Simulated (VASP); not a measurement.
Input of a VASP 6.6.1 run:

The input INCAR:

```
PREC = Accurate ; ENCUT = 600
EDIFF = 1E-6 ; ISMEAR = 0
SIGMA = 0.15 ; LREAL = F
LASPH = T ; NELM = 120
ALGO = Normal ; ISIF = 2
LWAVE = F ; LCHARG = T
GGA = PE ; LELF = T
LVHAR = T ; NBANDS = 44
GGA_COMPAT = F
```

The input KPOINTS:

```
regular mesh
0
Gamma
  2 2 2
```

Contents of POSCAR:

```
Cs3LuO3
1.0
    3.9112444428      2.2581580305      3.2664232874
   -3.9112444428      2.2581580305      3.2664232874
    0.0000000000     -4.5163160652      3.2664232845
Cs Lu O
3 1 3
Direct
    0.0000000000      0.0000000000      0.5000000000
    0.5000000000      0.0000000000      0.0000000000
    0.0000000000      0.5000000000      0.0000000000
    0.5000000000      0.5000000000      0.5000000000
    0.5000000000      0.5000000000      0.0000000000
    0.0000000000      0.5000000000      0.5000000000
    0.5000000000      0.0000000000      0.5000000000
```

Potentials or basis: VASP PAW PBE potentials, release 64 (Cs_sv, Lu, O).

Launch:

```console
$ cat potpaw_PBE.64/Cs_sv/POTCAR potpaw_PBE.64/Lu/POTCAR potpaw_PBE.64/O/POTCAR > POTCAR
$ mpirun -np 1 vasp_std > vasp.out
```

Problem. Estimate the band gap on the k mesh.

Solution. 0.60 eV.

Problem. Predict the pressure.

Solution. 0.4 GPa.

Stress tensor (GPa, compression positive):
```
 0.70  0.00  0.00
 0.00  0.70  0.00
 0.00  0.00 -0.33
```

Caveat: the k points lie up to 0.56 Å⁻¹ apart; semilocal functionals underestimate gaps, and a narrow one can read as zero; spin-orbit coupling is left out, which moves the levels of the heavy elements.

Timing: the PBE single point behind this (7 atoms in its input) took 65 s of wall time on one MPI rank of Intel Xeon 8481C. The host was shared with other jobs, which can slow a run.
